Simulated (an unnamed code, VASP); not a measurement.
**Two plane-wave programs on AlNi3**

INCAR

```
PREC = Accurate
ENCUT = 520
EDIFF = 1E-6
ISMEAR = 0
SIGMA = 0.15
LREAL = False
LASPH = True
NELM = 100
ALGO = Fast
ISIF = 2
LWAVE = False
LCHARG = True
GGA = CA
LELF = True
LVHAR = True
NBANDS = 24
```

File KPOINTS:

```
regular mesh
0
Gamma
  14 14 14
```

Contents of POSCAR:

```
AlNi3
1.0
    0.0000000000      2.9247193341      2.9247193341
    2.9247193341      0.0000000000      2.9247193341
    2.9247193341      2.9247193341      0.0000000000
Al Ni
1 3
Direct
    0.5000000000      0.5000000000      0.5000000000
    0.2500000000      0.2500000000      0.2500000000
    0.0000000000      0.0000000000      0.0000000000
    0.7500000000      0.7500000000      0.7500000000
```

Input for the unnamed code:

```yaml
crystal:
  lattice:
    - [0.0, 2.9247193341, 2.9247193341]
    - [2.9247193341, 0.0, 2.9247193341]
    - [2.9247193341, 2.9247193341, 0.0]
  atoms:
    - { symbol: Al, position: [0.5, 0.5, 0.5] }
    - { symbol: Ni, position: [0.25, 0.25, 0.25] }
    - { symbol: Ni, position: [0.0, 0.0, 0.0] }
    - { symbol: Ni, position: [0.75, 0.75, 0.75] }
basis:
  ecutwfc: 520.0
kpoints:
  mp_grid: { grid: [14, 14, 14] }
hamiltonian:
  xc: lda
  pseudopotentials: { kind: paw, paw: { folder: soft_1 } }
scf:
  occupations: { method: gaussian, width: 0.15 }
  lower_state_search: "off"
output:
  forces: true
  stress: true
  eigenvalues: true
```

Alike in both runs: task single point; functional LDA; k mesh 14 × 14 × 14; occupations gaussian, width 0.15 eV; no spin polarisation.

```csv
,VASP,unnamed code
version,VASP 6.6.1,unnamed code
potentials or method,"VASP PAW LDA potentials, release 64 (Al, Ni), cutoff 520 eV","scalar-relativistic, plane waves, PAW"
valence electrons in the cell,33,57
```

```tsv
	VASP	unnamed code	unnamed code less VASP
gap on the k mesh at the Fermi level (eV)	none	none	-
pressure (GPa)	-24.4	-24.7	-0.27
```

LDA's correlation is that of Perdew and Zunger in VASP and of Perdew and Wang (1992) in the unnamed code. A gap of «none» marks a metal or a gap that the smearing closes. VASP's potentials hold 33 valence electrons a cell and the unnamed code's 57, so a difference there can come from the potentials and not from the codes.

Run times:

|  | unnamed code | VASP |
| --- | --- | --- |
| wall time | 7.7 s | not given |
| run on | 4 threads | 1 core |
| processor | Arm Neoverse N1 | Intel Xeon 6975P-C (Granite Rapids) |
| launch command | `dft run input.yaml --threads 4 --pin off --max-ram 8192MiB --backend cpu --events-out ev --progress --plain --runs-dir out` | `mpirun -np 1 vasp_std > vasp.out` |

Each run was timed once on a shared host, so it is rough. A run may also have computed things that aren't shown. The unnamed code was a development build.
